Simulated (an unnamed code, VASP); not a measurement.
# CaSe in VASP and in the unnamed code

```
Ca Se
1.0
     0.00000    2.95600    2.95600
     2.95600    0.00000    2.95600
     2.95600    2.95600    0.00000
Ca Se
1 1
Direct
  0.50000 0.50000 0.50000
  0.00000 0.00000 0.00000
```

Alike in both runs: task single point; functional PBE-based global hybrid with a share of 0.15 of exact exchange; k mesh 4 × 4 × 4; occupations gaussian, width 0.05 eV; no spin polarisation.

```csv
,VASP,unnamed code
version,VASP 6.6.1,unnamed code
potentials or method,"VASP PAW PBE potentials, release 64 (Ca_sv, Se)","scalar-relativistic, plane waves, PAW"
plane-wave cutoff (eV),520,420
valence electrons in the cell,16,26
```

```tsv
	VASP	unnamed code	unnamed code less VASP
gap on the k mesh at the Fermi level (eV)	3.02	3.00	-0.022
least direct gap on the mesh (eV)	4.03	4.01	-0.017
pressure (GPa)	1.1	1.0	-0.07
```

VASP's potentials were made for PBE, not for PBE-based global hybrid. VASP's potentials hold 16 valence electrons a cell and the unnamed code's 26, so a difference there can come from the potentials and not from the codes. The unnamed code's warnings: stress exchange threshold loose, stress scf threshold loose.

The k mesh is coarse, so the values compare programs but aren't converged.

How long it took:

|  | VASP | unnamed code |
| --- | --- | --- |
| wall time | not given | 4.3 s |
| run on | 1 core | 4 threads |
| processor | Intel Xeon Platinum 8259CL (Skylake/Cascade Lake) | Arm Neoverse V2 |
| launch command | `mpirun -np 1 vasp_std > vasp.out` | `dft run input.yaml --threads 4 --pin off --max-ram 8192MiB --backend cpu --events-out ev --progress --plain --runs-dir out` |

Each time is that of a single run on a host shared with other jobs, which can slow it. A time includes anything else that the run computed. The unnamed code was a development build. These times show the scale of the cost.
